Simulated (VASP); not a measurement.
Runs of VASP 6.6.1 on SnSe. The structure is that of space group Fm-3m (No. 225), or close to it. The cells are those of the table. 

| task | cell | k mesh | gap on the mesh (eV) | pressure (GPa) |
| --- | --- | --- | --- | --- |
| relaxation of cell and atoms | relaxed to 6 GPa from a = 4.167 Å, angles 60.0°, 2 atoms | 8 × 8 × 8 | 0.64 | 6.0 |
| relaxation of cell and atoms | relaxed to 30 GPa from a = 3.801 Å, angles 60.0°, 2 atoms | 12 × 12 × 12 | (a) | 30.0 |
| relaxation of cell and atoms | relaxed to 20 GPa from a = 4.167 Å, angles 60.0°, 2 atoms | 8 × 8 × 8 | (b) | 20.0 |
| single point | a = 4.009 Å, angles 60.0°, 2 atoms | 12 × 12 × 12 | 0.12 | 9.2 |

Alike in all rows: level LDA; potentials or basis VASP PAW LDA potentials, release 64 (Sn_d, Se); no spin polarisation; cutoff (eV) 500; smearing gaussian 0.01 eV.

Problem. Estimate the missing entries.

Solution. (a) none; (b) 0.42.

Caveats: semilocal functionals underestimate gaps, and a narrow one can read as zero; spin-orbit coupling is left out, which moves the levels of the heavy elements; the cell is relaxed towards a set pressure, so the run minimises the enthalpy, not the energy (at least some runs); the cell stands under pressure (at least some runs).

A k mesh can miss the band edges, and the runs leave out spin-orbit coupling on Se, Sn.

Wall times with 2 atoms in the input: LDA single point, 30 s; LDA cell relaxation (3 runs), 52 s to 1.8 min each. They ran on one MPI rank of various AMD EPYC and Intel Xeon processors. Launch command: `mpirun -np 1 vasp_std > vasp.out`. The times give a sense of scale, and aren't a controlled comparison. The hosts were shared with other jobs, which can slow a run.
